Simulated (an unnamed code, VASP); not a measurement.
# NaF: VASP beside the unnamed code

```
CELL_PARAMETERS angstrom
0.00000 2.32778 2.32778
2.32778 0.00000 2.32778
2.32778 2.32778 0.00000
ATOMIC_POSITIONS crystal
Na 0.00000 0.00000 0.00000
F 0.50000 0.50000 0.50000
```

Alike in both runs: functional r2SCAN; k mesh 10 × 10 × 10; occupations fermi-dirac, width 0.02 eV; no spin polarisation.

The unnamed code relaxed the structure, and its values are those at the end. VASP's run is a single point on that final structure, the one shown.

```csv
,VASP,unnamed code
version,VASP 6.6.1,unnamed code
potentials or method,"VASP PAW PBE potentials, release 64 (Na_sv, F)",PAW plane waves
plane-wave cutoff (eV),1250,500
valence electrons in the cell,16,16
```

|  | VASP | unnamed code | unnamed code less VASP |
| --- | --- | --- | --- |
| gap on the k mesh at the Fermi level (eV) | 7.05 | 7.06 | +0.007 |
| pressure (GPa) | -2.0 | -1.9 | +0.02 |

VASP's potentials were made for PBE, not for r2SCAN. The unnamed code's warnings: stress scf threshold loose.

How long it took:

|  | VASP | unnamed code |
| --- | --- | --- |
| wall time | not given | 2.6 s |
| run on | 1 core | 2 threads |
| processor | AMD EPYC 7R13 (Zen 3) | Arm Neoverse V2 |
| launch command | `mpirun -np 1 vasp_std > vasp.out` | `dft run input.yaml --threads 2 --pin off --max-ram 5632MiB --backend cpu --events-out ev --progress --plain --runs-dir out` |

Each run was timed once on a host shared with other jobs, which can slow it. The unnamed code's time covers its whole relaxation. The unnamed code was a development build. These times show the scale of the cost.
